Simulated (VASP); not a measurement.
## Ta: single point with PBE

Ta:

```
CELL_PARAMETERS angstrom
2.72332 0.00000 0.00000
0.00000 2.72332 0.00000
0.00000 0.00000 2.72332
ATOMIC_POSITIONS crystal
Ta 0.00000 0.00000 0.00000
```

This cell differs from its parent crystal: volume scaled by 0.98.

```json
{
 "Program": "VASP 6.6.1",
 "Task": "single point",
 "Functional": "PBE",
 "Potentials or basis": "VASP PAW PBE potentials, release 64 (Ta_pv)",
 "Cutoff": "520 eV",
 "k mesh": "13 × 13 × 13",
 "Occupations": "fermi-dirac, width 0.03 eV",
 "Spin": "no spin polarisation",
 "Dipole correction": "no",
 "Further INCAR settings": "ALGO = Normal; EDIFF = 1e-06; NBANDS = 12"
}
```

```
Pressure : 3.1 GPa
```

Levels at points of the mesh, in eV from the Fermi level:
```csv
k point,band 3,band 4,band 5,band 6,band 7,band 8,band 9,band 10
"(0.00, 0.00, 0.00)",-33.34,-7.31,-2.65,-2.65,6.29,6.29,6.29,14.43
```

Run time: 7.2 s on 1 thread of Intel(R) Xeon(R) Platinum 8488C (Sapphire Rapids), on a shared host, peak memory 0.13 GiB.

Caveat: spin-orbit coupling is left out, which moves the levels of the heavy elements.
